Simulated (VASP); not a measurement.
BeTe:

```
Be Te
1.0
     4.03085    0.00000    0.00000
    -2.01543    3.49082    0.00000
     0.00000    0.00000    8.14404
Be Te
2 2
Cartesian
  0.0000 2.3272 2.0360
  2.0154 1.1636 6.1080
  2.0154 1.1636 2.0360
  0.0000 2.3272 6.1080
```

Base run:

| Quantity | Value |
| --- | --- |
| Program | VASP 6.6.1 |
| Functional | HSE06 |
| Potentials or basis | VASP PAW PBE potentials, release 64 (Be, Te) |
| Cutoff | 520 eV |
| k mesh | 6 × 6 × 2 |
| Occupations | gaussian, width 0.01 eV |
| Spin | no spin polarisation |

Its results: band gap on the k mesh 3.58 eV (least direct gap 3.71 eV); pressure -0.4 GPa.

Q: The run is repeated on the same cell with these changes: functional from HSE06 to PBE0; further incar settings from ALGO = Normal; EDIFF = 1e-06; NBANDS = 16 to ALGO = Normal; EDIFF = 1e-07; NBANDS = 16. What comes out?

A: Band gap on the k mesh 4.29 eV (least direct gap 4.42 eV); pressure -0.5 GPa.

Caveats: the PAW data sets were made with another functional, which shifts forces and pressure a little; spin-orbit coupling is left out, which moves the levels of the heavy elements.

A k mesh can miss the band edges.

Wall times with 4 atoms in the input: HSE06 single point, 19 min; PBE0 single point, 24 min. They ran on one MPI rank of AMD EPYC 9R45 (Zen 5). Launch command: `mpirun -np 1 vasp_std > vasp.out`. This isn't a like-for-like benchmark. The hosts were shared with other jobs.
